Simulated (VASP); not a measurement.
Set up this calculation in VASP 6.6.1, as the native input.

```
Task                   : single point
Functional             : PBE
Potentials or basis    : VASP PAW PBE potentials, release 64 (Zr_sv, S)
Cutoff                 : 500 eV
k mesh                 : 10 × 10 × 6
Occupations            : gaussian, width 0.05 eV
Spin                   : no spin polarisation
Dipole correction      : no
Further INCAR settings : ALGO = Normal; EDIFF = 1e-06; NBANDS = 19
```

The structure of ZrS2 lies in POSCAR:

```
ZrS2
1.0
    3.6429536213      0.0128753513      0.0167615645
   -1.8103264294      3.1864628415     -0.0386373710
    0.0307369828     -0.0640672396      6.6970386623
Zr S
1 2
Direct
   -0.0167272967      0.0421476465     -0.0076607700
    0.3490272501      0.6268891718      0.2068942198
    0.6677000466      0.3309631816      0.8007665502
```

This cell differs from its parent crystal: atoms moved at random and the cell strained at random.

The input as run:

INCAR

```
PREC     = Accurate       # precision mode
ENCUT    = 500            # plane-wave cutoff, eV
EDIFF    = 1E-6           # SCF threshold, eV
ISMEAR   = 0              # smearing method
SIGMA    = 0.05           # smearing width, eV
LREAL    = F              # projectors in reciprocal space
LASPH    = T              # aspherical terms in the spheres
NELM     = 120            # most SCF steps
ALGO     = Normal         # electronic algorithm
ISIF     = 2              # what is computed and relaxed
LWAVE    = F              # write WAVECAR
LCHARG   = F              # write CHGCAR
GGA      = PE             # functional
NBANDS   = 19             # bands
GGA_COMPAT= F
```

KPOINTS

```
regular mesh
0
Gamma
  10 10 6
```

Potentials or basis: VASP PAW PBE potentials, release 64 (Zr_sv, S).

Launch:

```sh
$ cat potpaw_PBE.64/Zr_sv/POTCAR potpaw_PBE.64/S/POTCAR > POTCAR
$ mpirun -np 1 vasp_std > vasp.out
```

Results of the run:

```
Pressure               : 8.3 GPa
Largest force          : 2.297 eV/Å
Band gap on the k mesh : 1.71 eV (least direct gap 1.86 eV)
```

Caveat: the cell differs from its parent crystal (atoms moved at random and the cell strained at random); the cell stands under pressure; forces of over 1 eV/Å act on the atoms, so gaps and moduli don't describe the material at rest.

Wall time 7.7 min on 1 thread of Oxide Virtual Turin-like Processor, on a shared host, peak memory 0.45 GiB.
